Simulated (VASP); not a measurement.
# TiO2 (P4_2/mnm) in VASP: a series of runs

TiO2 is run at these levels: PBE+U; tasks: relaxation of cell and atoms, single point.

Program: VASP 6.6.1. These are calculated values, not measurements. Logs are shortened: lines on timing, memory, paths and dates and some standing lists are left out, and cuts for length are marked.

### Step 1. The cell of the first run

It takes space group P4_2/mnm (No. 136, tetragonal). Conventional cell: a = 4.600 Å, b = 4.600 Å, c = 2.959 Å, α = 90.00°, β = 90.00°, γ = 90.00°. Ti (site symmetry mmm) has 6 O at 1.95 to 1.98 Å within 2.6 Å. O (site symmetry m2m) has 3 Ti at 1.95 to 1.98 Å and 1 O at 2.55 Å within 2.6 Å.

### Step 2. Relaxation of cell and atoms, PBE+U

Contents of INCAR:

```
PREC = Accurate ; ENCUT = 600
EDIFF = 1E-7 ; ISMEAR = 0
SIGMA = 0.02 ; LREAL = False
LASPH = True ; NELM = 150
ALGO = Normal ; ISIF = 3
LWAVE = False ; LCHARG = False
LMAXMIX = 4 ; LDAU = True
LDAUTYPE = 2 ; LDAUL = 2 -1
LDAUU = 4 0 ; LDAUJ = 0 0
LDAUPRINT = 1 ; GGA = PE
IBRION = 2 ; NSW = 100
EDIFFG = -0.005
```

Contents of KPOINTS:

```
Automatic mesh
0
Gamma
  6 6 10
```

Contents of POSCAR:

```
TiO2
1.0
    4.5998373239      0.0000000000      0.0000000000
    0.0000000000      4.5998373239      0.0000000000
    0.0000000000      0.0000000000      2.9592135600
Ti O
2 4
Direct
    0.5000000000      0.5000000000      0.0000000000
    0.0000000000      0.0000000000      0.5000000000
    0.6956786800      0.6956786800      0.5000000000
    0.8043213200      0.1956786800      0.0000000000
    0.1956786800      0.8043213200      0.0000000000
    0.3043213200      0.3043213200      0.5000000000
```

Potentials or basis: VASP PAW PBE potentials, release 64 (Ti_sv, O).

Launch:

```
> cat potpaw_PBE.64/Ti_sv/POTCAR potpaw_PBE.64/O/POTCAR > POTCAR
> mpirun -np 1 vasp_std > vasp.out
```

OUTCAR:

```text
PREC = Accurate
   ENCUT = 600
   EDIFF = 1E-7
   ISMEAR = 0
   LREAL = False
   LASPH = True
   NELM = 150
   ISIF = 3
   GGA = PE
   IBRION = 2
   NSW = 100
   EDIFFG = -0.005

 ion  position               nearest neighbor table
   1  0.500  0.500  0.000-   3 1.95   6 1.95   3 1.95   6 1.95   5 1.98   4 1.98
   2  0.000  0.000  0.500-   4 1.95   5 1.95   4 1.95   5 1.95   3 1.98   6 1.98
   3  0.696  0.696  0.500-   1 1.95   1 1.95   2 1.98
   4  0.804  0.196  0.000-   2 1.95   2 1.95   1 1.98
   5  0.196  0.804  0.000-   2 1.95   2 1.95   1 1.98
   6  0.304  0.304  0.500-   1 1.95   1 1.95   2 1.98

  LATTYP: Found a simple tetragonal cell.
 ALAT       =     4.5998373239
 C/A-ratio  =     0.6433300466

  Lattice vectors:

 A1 = (   4.5998373239,   0.0000000000,   0.0000000000)
 A2 = (   0.0000000000,   4.5998373239,   0.0000000000)
 A3 = (   0.0000000000,   0.0000000000,   2.9592135600)

Analysis of symmetry for initial positions (statically):
=====================================================================
 Subroutine PRICEL returns:
 Original cell was already a primitive cell.

 Routine SETGRP: Setting up the symmetry group for a
 simple tetragonal supercell.

 Subroutine GETGRP returns: Found 16 space group operations
 (whereof  8 operations were pure point group operations)
 out of a pool of 16 trial point group operations.

The static configuration has the point symmetry D_2h.
 The point group associated with its full space group is D_4h.

Analysis of symmetry for dynamics (positions and initial velocities):
=====================================================================
 Subroutine PRICEL returns:
 Original cell was already a primitive cell.

 Routine SETGRP: Setting up the symmetry group for a
 simple tetragonal supercell.

 Subroutine GETGRP returns: Found 16 space group operations
 (whereof  8 operations were pure point group operations)
 out of a pool of 16 trial point group operations.

The dynamic configuration has the point symmetry D_2h.
 The point group associated with its full space group is D_4h.

 Subroutine INISYM returns: Found 16 space group operations
 (whereof  8 operations are pure point group operations),
 and found     1 'primitive' translations

----------------------------------------------------------------------------------------

                                     Primitive cell

  volume of cell :      62.6125

  direct lattice vectors                    reciprocal lattice vectors
     4.599837324  0.000000000  0.000000000     0.217398993  0.000000000  0.000000000
     0.000000000  4.599837324  0.000000000     0.000000000  0.217398993  0.000000000
     0.000000000  0.000000000  2.959213560     0.000000000  0.000000000  0.337927622

  length of vectors
     4.599837324  4.599837324  2.959213560     0.217398993  0.217398993  0.337927622

  position of ions in fractional coordinates (direct lattice)
     0.500000000  0.500000000  0.000000000
     0.000000000  0.000000000  0.500000000
     0.695678680  0.695678680  0.500000000
     0.804321320  0.195678680  0.000000000
     0.195678680  0.804321320  0.000000000
     0.304321320  0.304321320  0.500000000

  ion indices of the primitive-cell ions
   primitive index   ion index
                 1           1
                 2           2
                 3           3
                 4           4
                 5           5
[... 120 lines left out ...]

 Free energy of the ion-electron system (eV)
  ---------------------------------------------------
  ext. energy  EPLUGINS =         0.00000000
  ---------------------------------------------------
  free energy    TOTEN  =       -48.34650643 eV

  energy without entropy =      -48.34650643  energy(sigma->0) =      -48.34650643

------------------------ aborting loop because EDIFF is reached ----------------------------------------

  FORCE on cell =-STRESS in cart. coord.  units (eV):
  Direction    XX          YY          ZZ          XY          YZ          ZX
[... 29 lines left out ...]
  o =  0.2634  v =  0.0000  0.0000  0.0000  0.0000  0.0000  0.0000  0.7071  0.0000  0.7071  0.0000      0.0000  0.0000  0.0000  0.0000  0.0000  0.0000  0.0000  0.0000  0.0000  0.0000
  o =  0.2634  v =  0.0000  0.7071  0.0000  0.7071  0.0000  0.0000  0.0000  0.0000  0.0000  0.0000      0.0000  0.0000  0.0000  0.0000  0.0000  0.0000  0.0000  0.0000  0.0000  0.0000

atom =   2  type =  1  l = 2

 onsite density matrix

spin component  1

  0.1877  0.0000 -0.0741  0.0000  0.0000
  0.0000  0.1795  0.0000 -0.0839  0.0000
 -0.0741  0.0000  0.1245  0.0000  0.0000
  0.0000 -0.0839  0.0000  0.1795  0.0000
  0.0000  0.0000  0.0000  0.0000  0.0980

spin component  2

  0.1877  0.0000 -0.0741  0.0000  0.0000
  0.0000  0.1795  0.0000 -0.0839  0.0000
 -0.0741  0.0000  0.1245  0.0000  0.0000
  0.0000 -0.0839  0.0000  0.1795  0.0000
  0.0000  0.0000  0.0000  0.0000  0.0980

 occupancies and eigenvectors

  o =  0.0755  v = -0.5514 -0.0000 -0.8343  0.0000  0.0000  0.0000  0.0000  0.0000  0.0000  0.0000      0.0000  0.0000  0.0000  0.0000  0.0000  0.0000  0.0000  0.0000  0.0000  0.0000
  o =  0.0755  v =  0.0000  0.0000  0.0000  0.0000  0.0000 -0.5514 -0.0000 -0.8343  0.0000  0.0000      0.0000  0.0000  0.0000  0.0000  0.0000  0.0000  0.0000  0.0000  0.0000  0.0000
  o =  0.0957  v = -0.0000  0.7071 -0.0000  0.7071 -0.0000  0.0000  0.0000  0.0000  0.0000  0.0000      0.0000  0.0000  0.0000  0.0000  0.0000  0.0000  0.0000  0.0000  0.0000  0.0000
  o =  0.0957  v =  0.0000  0.0000  0.0000  0.0000  0.0000 -0.0000  0.7071 -0.0000  0.7071 -0.0000      0.0000  0.0000  0.0000  0.0000  0.0000  0.0000  0.0000  0.0000  0.0000  0.0000
  o =  0.0980  v =  0.0000  0.0000  0.0000  0.0000  0.0000 -0.0000 -0.0000 -0.0000 -0.0000 -1.0000      0.0000  0.0000  0.0000  0.0000  0.0000  0.0000  0.0000  0.0000  0.0000  0.0000
  o =  0.0980  v = -0.0000 -0.0000 -0.0000 -0.0000 -1.0000  0.0000  0.0000  0.0000  0.0000  0.0000      0.0000  0.0000  0.0000  0.0000  0.0000  0.0000  0.0000  0.0000  0.0000  0.0000
  o =  0.2367  v = -0.8343 -0.0000  0.5514  0.0000  0.0000  0.0000  0.0000  0.0000  0.0000  0.0000      0.0000  0.0000  0.0000  0.0000  0.0000  0.0000  0.0000  0.0000  0.0000  0.0000
  o =  0.2367  v =  0.0000  0.0000  0.0000  0.0000  0.0000 -0.8343 -0.0000  0.5514  0.0000  0.0000      0.0000  0.0000  0.0000  0.0000  0.0000  0.0000  0.0000  0.0000  0.0000  0.0000
  o =  0.2634  v = -0.0000  0.7071  0.0000 -0.7071  0.0000  0.0000  0.0000  0.0000  0.0000  0.0000      0.0000  0.0000  0.0000  0.0000  0.0000  0.0000  0.0000  0.0000  0.0000  0.0000
  o =  0.2634  v =  0.0000  0.0000  0.0000  0.0000  0.0000 -0.0000  0.7071  0.0000 -0.7071  0.0000      0.0000  0.0000  0.0000  0.0000  0.0000  0.0000  0.0000  0.0000  0.0000  0.0000

--------------------------------------- Ionic step        6  -------------------------------------------

 number of electron      47.9999995 magnetization

 Free energy of the ion-electron system (eV)
  ---------------------------------------------------
  ext. energy  EPLUGINS =         0.00000000
  ---------------------------------------------------
  free energy    TOTEN  =       -48.46359956 eV

  energy without entropy =      -48.46359956  energy(sigma->0) =      -48.46359956

 E-fermi :   4.8539     XC(G=0): -11.1508

 val. band max:        4.6386303638   @ k =   0.0000   0.0000   0.0000
 cond. band min:       6.8835397529   @ k =   0.5000   0.5000   0.0000
 fundamental gap:      2.2449093891
 Fermi energy:         4.8539151602

 k-point     1 :       0.0000    0.0000    0.0000
  band No.  band energies     occupation
      1     -53.5518      2.00000
      2     -53.5398      2.00000
      3     -29.7592      2.00000
      4     -29.7592      2.00000
      5     -29.6393      2.00000
      6     -29.6393      2.00000
[... 733 lines left out ...]
     27       7.9945      0.00000
     28       7.9945      0.00000

 [... further k-points ...]

------------------------ aborting loop because EDIFF is reached ----------------------------------------

  FORCE on cell =-STRESS in cart. coord.  units (eV):
  Direction    XX          YY          ZZ          XY          YZ          ZX
  --------------------------------------------------------------------------------------
  -------------------------------------------------------------------------------------
  Total        0.0216536      0.0216536      0.0133856      0.0000000      0.0000000      0.0000000
  in kB        0.5273517      0.5273517      0.3259941      0.0000000      0.0000000      0.0000000
  external PRESSURE =       0.4602325 kB  Pullay stress =       0.0000000 kB
[... 21 lines left out ...]
  FREE ENERGIE OF THE ION-ELECTRON SYSTEM (eV)
  ---------------------------------------------------
  free  energy   TOTEN  =       -48.4635995574 eV

  energy  without entropy=      -48.4635995574  energy(sigma->0) =      -48.46359956

 reached required accuracy - stopping structural energy minimisation
```

Run time: 7.6 min. Hardware: 1 thread of Intel Xeon 6975P-C (Granite Rapids), shared host; peak memory 0.26 GiB.

What came out:

- Free energy: -48.4636 eV
- Relaxed volume: 10.96 Å³/atom
- Relaxed cell: a = 4.668 Å, b = 4.668 Å, c = 3.020 Å, α = 90.00°, β = 90.00°, γ = 90.00°
- Space group after relaxing (to 0.05 Å): P4_2/mnm (No. 136)
- Energy gained by relaxing: 19.5 meV/atom
- Ionic steps: 6
- Pressure after relaxing: 0.0 GPa
- Band gap on the k mesh: 2.24 eV, indirect (least direct gap 2.25 eV)

The path:
| step | energy change (eV) | largest force (eV/Å) | pressure (GPa) | volume (Å³) |
| --- | --- | --- | --- | --- |
| 1 | 0.0000 | 0.1344 | 12.10 | 62.61 |
| 2 | 0.0756 | 0.4231 | -12.59 | 70.02 |
| 3 | -0.1146 | 0.1546 | -0.07 | 65.72 |
| 4 | -0.1146 | 0.1497 | 0.14 | 65.65 |
| 5 | -0.1170 | 0.0316 | 0.05 | 65.76 |
| 6 | -0.1171 | 0.0009 | 0.05 | 65.79 |

Final structure:
```xyz
6
Lattice="4.6676 0.0000 0.0000 0.0000 4.6676 0.0000 0.0000 0.0000 3.0197" Properties=species:S:1:pos:R:3 pbc="T T T"
Ti    2.3338    2.3338    0.0000
Ti    0.0000    0.0000    1.5098
O     3.2434    3.2434    1.5098
O     3.7579    0.9096    0.0000
O     0.9096    3.7579    0.0000
O     1.4241    1.4241    1.5098
```

Eigenvalues of the final occupation matrices:
```
    site  spin  trace               eigenvalues
site 1 d     1   0.77  0.08 0.10 0.10 0.24 0.26
site 1 d     2   0.77  0.08 0.10 0.10 0.24 0.26
site 2 d     1   0.77  0.08 0.10 0.10 0.24 0.26
site 2 d     2   0.77  0.08 0.10 0.10 0.24 0.26
```

A k mesh can miss the band edges.

### Step 3. Single point, PBE+U (biaxial strain in the a-b plane: -4.5 %)

Contents of INCAR:

```
  PREC = Accurate
  ENCUT = 520
  EDIFF = 1E-6
  ISMEAR = 0
  SIGMA = 0.02
  LREAL = False
  LASPH = True
  NELM = 150
  ALGO = Normal
  ISIF = 2
  LWAVE = False
  LCHARG = True
  LMAXMIX = 4
  LDAU = True
  LDAUTYPE = 2
  LDAUL = 2 -1
  LDAUU = 4 0
  LDAUJ = 0 0
  LDAUPRINT = 1
  GGA = PE
  LELF = True
  LVHAR = True
  NBANDS = 33
```

KPOINTS is that of step 2.

Contents of POSCAR:

```
TiO2
1.0
    4.4315342593      0.0000000000      0.0000000000
    0.0000000000      4.4315342593      0.0000000000
    0.0000000000      0.0000000000      3.0872777430
Ti O
2 4
Direct
    0.5000000000      0.5000000000      0.0000000000
    0.0000000000      0.0000000000      0.5000000000
    0.6948752038      0.6948752038      0.5000000000
    0.8051247962      0.1948752038      0.0000000000
    0.1948752038      0.8051247962      0.0000000000
    0.3051247962      0.3051247962      0.5000000000
```

Potentials or basis: VASP PAW PBE potentials, release 64 (Ti_sv, O).

Launch:

```
> cat potpaw_PBE.64/Ti_sv/POTCAR potpaw_PBE.64/O/POTCAR > POTCAR
> mpirun -np 1 vasp_std > vasp.out
```

It took 71 s on 1 thread of Intel Xeon 6975P-C, shared host; peak memory 0.23 GiB.

The run converged. Its results:

```
Free energy            : -48.0263 eV
Pressure               : 18.9 GPa
Largest force          : 0.015 eV/Å
Band gap on the k mesh : 2.46 eV, direct
```

Forces in eV/Å, atoms in the order of the input:
```
Ti   0.000  0.000  0.000
Ti   0.000  0.000  0.000
O    0.010  0.010  0.000
O   -0.010  0.010  0.000
O    0.010 -0.010  0.000
O   -0.010 -0.010  0.000
```

Stress tensor (GPa, compression positive):
```
24.13  0.00  0.00
 0.00 24.13  0.00
 0.00  0.00  8.33
```

Levels at points of the mesh, in eV from the valence-band top:
| k point | band 22 | band 23 | band 24 | band 25 | band 26 | band 27 |
| --- | --- | --- | --- | --- | --- | --- |
| (0.00, 0.00, 0.00) | -0.41 | -0.41 | 0.00 | 2.46 | 2.83 | 2.88 |
| (0.50, 0.00, 0.00) | -2.11 | -0.79 | -0.79 | 3.14 | 3.14 | 3.59 |
| (0.50, 0.50, 0.00) | -1.76 | -1.00 | -1.00 | 2.54 | 2.54 | 2.94 |
| (0.00, 0.00, 0.50) | -2.41 | -1.40 | -1.40 | 3.33 | 3.33 | 3.64 |
| (0.50, 0.00, 0.50) | -2.02 | -1.10 | -1.10 | 2.48 | 2.48 | 3.45 |
| (0.50, 0.50, 0.50) | -1.33 | -0.64 | -0.64 | 3.17 | 3.17 | 3.44 |

Eigenvalues of the final occupation matrices:
| site | spin | trace | eigenvalues |
| --- | --- | --- | --- |
| site 1 d | 1 | 0.81 | 0.07 0.10 0.11 0.26 0.27 |
| site 1 d | 2 | 0.81 | 0.07 0.10 0.11 0.26 0.27 |
| site 2 d | 1 | 0.81 | 0.07 0.10 0.11 0.26 0.27 |
| site 2 d | 2 | 0.81 | 0.07 0.10 0.11 0.26 0.27 |

Caveat: the cell differs from its parent crystal (biaxial strain in the a-b plane: -4.5 %). A k mesh can miss the band edges.

### Step 4. Single point, PBE+U (biaxial strain in the a-b plane: -4.5 %, then relaxed in part)

Contents of INCAR:

```
ALGO = Normal
EDIFF = 1E-7
ENCUT = 520
GGA = PE
ISIF = 2
ISMEAR = 0
LASPH = True
LCHARG = False
LDAU = True
LDAUJ = 0 0
LDAUL = 2 -1
LDAUPRINT = 1
LDAUTYPE = 2
LDAUU = 4 0
LMAXMIX = 4
LREAL = False
LWAVE = False
NBANDS = 33
NELM = 150
PREC = Accurate
SIGMA = 0.02
```

Contents of KPOINTS:

```
k-points
0
Gamma
  6 6 10
```

Contents of POSCAR:

```
TiO2
1.0
    4.4315342593      0.0000000000      0.0000000000
    0.0000000000      4.4315342593      0.0000000000
    0.0000000000      0.0000000000      3.1112045443
Ti O
2 4
Direct
    0.5000000000      0.5000000000      0.0000000000
    0.0000000000      0.0000000000      0.5000000000
    0.6945273371      0.6945273371      0.5000000000
    0.8054726629      0.1945273371      0.0000000000
    0.1945273371      0.8054726629      0.0000000000
    0.3054726629      0.3054726629      0.5000000000
```

Launch:

```
> cat potpaw_PBE.64/Ti_sv/POTCAR potpaw_PBE.64/O/POTCAR > POTCAR
> mpirun -np 1 vasp_std > vasp.out
```

Run time: 1.9 min. Hardware: 1 thread of Intel Xeon 6975P-C, shared host; peak memory 0.23 GiB.

It converged, with:

| Item | Value |
| --- | --- |
| Free energy | -48.0457 eV |
| Pressure | 16.4 GPa |
| Largest force | 0.024 eV/Å |
| Band gap on the k mesh | 2.45 eV, direct |

Forces on the atoms (eV/Å):
```
Ti   0.000  0.000  0.000
Ti   0.000  0.000  0.000
O    0.017  0.017  0.000
O   -0.017  0.017  0.000
O    0.017 -0.017  0.000
O   -0.017 -0.017  0.000
```

Stress tensor (GPa, compression positive):
```
22.35  0.00  0.00
 0.00 22.35  0.00
 0.00  0.00  4.56
```

Levels at points of the mesh, in eV from the valence-band top:
```csv
k point,band 21,band 22,band 23,band 24,band 25,band 26,band 27,band 28
"(0.00, 0.00, 0.00)",-0.98,-0.38,-0.38,0.00,2.45,2.84,2.85,2.88
"(0.50, 0.00, 0.00)",-2.12,-2.12,-0.78,-0.78,3.12,3.12,3.55,3.55
"(0.50, 0.50, 0.00)",-1.77,-1.77,-0.97,-0.97,2.54,2.54,2.91,2.91
"(0.00, 0.00, 0.50)",-2.34,-2.34,-1.38,-1.38,3.26,3.26,3.62,3.62
"(0.50, 0.00, 0.50)",-2.00,-2.00,-1.08,-1.08,2.47,2.47,3.39,3.39
"(0.50, 0.50, 0.50)",-1.30,-1.30,-0.63,-0.63,3.15,3.15,3.37,3.37
```

Eigenvalues of the final occupation matrices:
| site | spin | trace | eigenvalues |
| --- | --- | --- | --- |
| site 1 d | 1 | 0.80 | 0.07 0.10 0.11 0.26 0.27 |
| site 1 d | 2 | 0.80 | 0.07 0.10 0.11 0.26 0.27 |
| site 2 d | 1 | 0.80 | 0.07 0.10 0.11 0.26 0.27 |
| site 2 d | 2 | 0.80 | 0.07 0.10 0.11 0.26 0.27 |

Caveat: the cell differs from its parent crystal (biaxial strain in the a-b plane: -4.5 %, then relaxed in part). A k mesh can miss the band edges.

### Step 5. Single point, PBE+U (biaxial strain in the a-b plane: -3.0 %)

Contents of INCAR:

```
PREC = Accurate ; ENCUT = 520
EDIFF = 1E-6 ; ISMEAR = 0
SIGMA = 0.02 ; LREAL = False
LASPH = True ; NELM = 150
ALGO = Normal ; ISIF = 2
LWAVE = False ; LCHARG = False
LMAXMIX = 4 ; LDAU = True
LDAUTYPE = 2 ; LDAUL = 2 -1
LDAUU = 4 0 ; LDAUJ = 0 0
LDAUPRINT = 1 ; GGA = PE
NBANDS = 33
```

Contents of KPOINTS:

```
Automatic mesh
0
Gamma
  6 6 10
```

Contents of POSCAR:

```
TiO2
1.0
    4.5011395094      0.0000000000      0.0000000000
    0.0000000000      4.5011395094      0.0000000000
    0.0000000000      0.0000000000      3.0602227287
Ti O
2 4
Direct
    0.5000000000      0.5000000000      0.0000000000
    0.0000000000      0.0000000000      0.5000000000
    0.6948228893      0.6948228893      0.5000000000
    0.8051771107      0.1948228893      0.0000000000
    0.1948228893      0.8051771107      0.0000000000
    0.3051771107      0.3051771107      0.5000000000
```

Launch:

```
> cat potpaw_PBE.64/Ti_sv/POTCAR potpaw_PBE.64/O/POTCAR > POTCAR
> mpirun -np 1 vasp_std > vasp.out
```

Wall time 1.7 min (1 thread of Intel Xeon 6975P-C, shared host); peak memory 0.24 GiB.

The run converged. Its results:

```
Free energy            : -48.2448 eV
Pressure               : 13.2 GPa
Largest force          : 0.099 eV/Å
Band gap on the k mesh : 2.39 eV, direct
```

Forces in eV/Å, atoms in the order of the input:
```
Ti   0.000  0.000  0.000
Ti   0.000  0.000  0.000
O    0.070  0.070  0.000
O   -0.070  0.070  0.000
O    0.070 -0.070  0.000
O   -0.070 -0.070  0.000
```

Stress tensor (GPa, compression positive):
```
16.50  0.00  0.00
 0.00 16.50  0.00
 0.00  0.00  6.50
```

Levels at points of the mesh, in eV from the valence-band top:
| k point | band 20 | band 21 | band 22 | band 23 | band 24 | band 25 | band 26 | band 27 | band 28 | band 29 |
| --- | --- | --- | --- | --- | --- | --- | --- | --- | --- | --- |
| (0.00, 0.00, 0.00) | -2.49 | -0.96 | -0.47 | -0.47 | 0.00 | 2.39 | 2.70 | 2.81 | 2.86 | 2.86 |
| (0.50, 0.00, 0.00) | -3.11 | -2.00 | -2.00 | -0.79 | -0.79 | 3.03 | 3.03 | 3.48 | 3.48 | 3.89 |
| (0.50, 0.50, 0.00) | -2.00 | -1.68 | -1.68 | -1.09 | -1.09 | 2.44 | 2.44 | 2.89 | 2.89 | 4.12 |
| (0.00, 0.00, 0.50) | -2.57 | -2.56 | -2.56 | -1.45 | -1.45 | 3.37 | 3.37 | 3.49 | 3.49 | 4.14 |
| (0.50, 0.00, 0.50) | -2.61 | -2.02 | -2.02 | -1.11 | -1.11 | 2.40 | 2.40 | 3.46 | 3.46 | 4.32 |
| (0.50, 0.50, 0.50) | -2.53 | -1.31 | -1.31 | -0.69 | -0.69 | 3.06 | 3.06 | 3.46 | 3.46 | 3.70 |

Eigenvalues of the final occupation matrices:
| site | spin | trace | eigenvalues |
| --- | --- | --- | --- |
| site 1 d | 1 | 0.80 | 0.07 0.10 0.10 0.26 0.26 |
| site 1 d | 2 | 0.80 | 0.07 0.10 0.10 0.26 0.26 |
| site 2 d | 1 | 0.80 | 0.07 0.10 0.10 0.26 0.26 |
| site 2 d | 2 | 0.80 | 0.07 0.10 0.10 0.26 0.26 |

Caveat: the cell differs from its parent crystal (biaxial strain in the a-b plane: -3.0 %).

### Step 6. Summary

```tsv
task	cell	cutoff (eV)	gap on the mesh (eV)	pressure (GPa)	largest force (eV/Å)
relaxation of cell and atoms	relaxed from a = 4.600, b = 4.600, c = 2.959 Å, 6 atoms	600	2.24	0.0	-
single point	a = 4.432, b = 4.432, c = 3.087 Å, 6 atoms	520	2.46	18.9	0.01
single point	a = 4.432, b = 4.432, c = 3.111 Å, 6 atoms	520	2.45	16.4	0.02
single point	a = 4.501, b = 4.501, c = 3.060 Å, 6 atoms	520	2.39	13.2	0.10
```

Alike in all rows: level PBE+U; potentials or basis VASP PAW PBE potentials, release 64 (Ti_sv, O); no spin polarisation; Ti d U = 4.0 eV; k mesh 6 × 6 × 10; smearing gaussian 0.02 eV.

Total energies depend on the potentials used, so only differences within one code and one set of settings carry meaning.
